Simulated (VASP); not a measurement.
Wanted: the native input for a VASP 6.6.1 run.

```yaml
Task: single point
Functional: PBE
Dispersion: D3(BJ)
Potentials_or_basis: VASP PAW PBE potentials, release 64 (C, H)
Cutoff: 520 eV
k_mesh: 3 × 3 × 1
Occupations: gaussian, width 0.05 eV
Spin: no spin polarisation
Dipole_correction: yes
Further_INCAR_settings: ALGO = Normal; EDIFF = 1e-06; NBANDS = 13
```

The structure of C2H2 lies in POSCAR:

```
HC
1.0
    6.1499993378      0.0000000000      0.0000000000
   -3.0749996689      5.3260556598      0.0000000000
    0.0000000000      0.0000000000     23.6491351110
C H
2 2
Direct
    0.0276336726      0.1532065707      0.6533787940
    0.0275433570      0.3744404969      0.6533429720
    0.0669763964      0.0831081107      0.6923860156
    0.0668942732      0.4841746866      0.6923029118
```

One way to write it, as run:

INCAR

```
SYSTEM = HC
PREC = Accurate
ENCUT = 520
EDIFF = 1E-6
ISMEAR = 0
SIGMA = 0.05
LREAL = .False.
LASPH = .True.
NELM = 60
ALGO = Normal
ISIF = 2
LWAVE = .False.
LCHARG = .False.
LDIPOL = .True.
IDIPOL = 3
DIPOL = 0.5 0.5 0.673
GGA = PE
IVDW = 12
NBANDS = 13
```

KPOINTS

```
regular mesh
0
Gamma
  3 3 1
  0 0 0
```

Potentials or basis: VASP PAW PBE potentials, release 64 (C, H).

The run is started by

```sh
$ cat potpaw_PBE.64/C/POTCAR potpaw_PBE.64/H/POTCAR > POTCAR
$ mpirun -np 1 vasp_std > vasp.out
```

Results of the run:

```json
{
 "Largest force": "8.950 eV/Å",
 "Gap between the frontier levels": "2.35 eV",
 "Dispersion energy per atom": "-0.012 eV"
}
```

Wall time 2.4 min on 1 thread of Intel Xeon 8259CL, with other jobs on the host, peak memory 0.77 GiB.
